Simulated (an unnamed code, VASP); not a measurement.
**Na2V2Te3: VASP beside the unnamed code**

```xyz
7
Lattice="4.1500 2.3960 4.5868 -4.1500 2.3960 4.5868 0.0000 -4.7920 4.5868" Properties=species:S:1:pos:R:3 pbc="T T T"
Na    0.0000    0.0000    0.0000
Na    0.0000    0.0000    6.8802
V     0.0000    0.0000    3.7131
V     0.0000    0.0000   10.0473
Te    0.0000    2.3960    4.5868
Te   -2.0750   -1.1980    4.5868
Te    2.0750   -1.1980    4.5868
```

Alike in both runs: functional PBE; k mesh 3 × 3 × 3; occupations gaussian, width 0.2 eV; collinear spin.

The unnamed code relaxed the structure, and its values are those at the end. VASP's run is a single point on that final structure, the one shown.

|  | VASP | unnamed code |
| --- | --- | --- |
| version | VASP 6.6.1 | unnamed code |
| potentials or method | VASP PAW PBE potentials, release 64 (Na_pv, V_sv, Te) | scalar-relativistic, plane waves, PAW |
| plane-wave cutoff (eV) | 520 | 420 |
| valence electrons in the cell | 58 | 92 |

|  | VASP | unnamed code | unnamed code less VASP |
| --- | --- | --- | --- |
| gap on the k mesh at the Fermi level (eV) | none | none | - |
| pressure (GPa) | 0.4 | 0.4 | -0.01 |
| rms of the force components (eV/Å) | 0.012 | 0.014 | +0.0018 |
| net moment per atom (μB) | 0.86 | 0.86 | 0.000 |
| size of the moment on the site where the two differ most (μB) | 2.50 | 2.34 | -0.160 |

Site moments also hang on the region over which each program counts them. A gap of «none» marks a metal or a gap that the smearing closes. VASP's potentials hold 58 valence electrons a cell and the unnamed code's 92, so a difference there can come from the potentials and not from the codes.

Spin-orbit coupling is off throughout.

How long it took:

- unnamed code: 107 s of wall time on 1 thread of an Arm Neoverse V1, started by `dft run input.yaml --threads 1 --pin off --max-ram 2560MiB --backend cpu --events-out ev --progress --plain --runs-dir out`.

Each time is that of a single run on a host shared with other jobs, which can slow it. The unnamed code's time covers its whole relaxation, of 8 steps. The unnamed code was a development build.
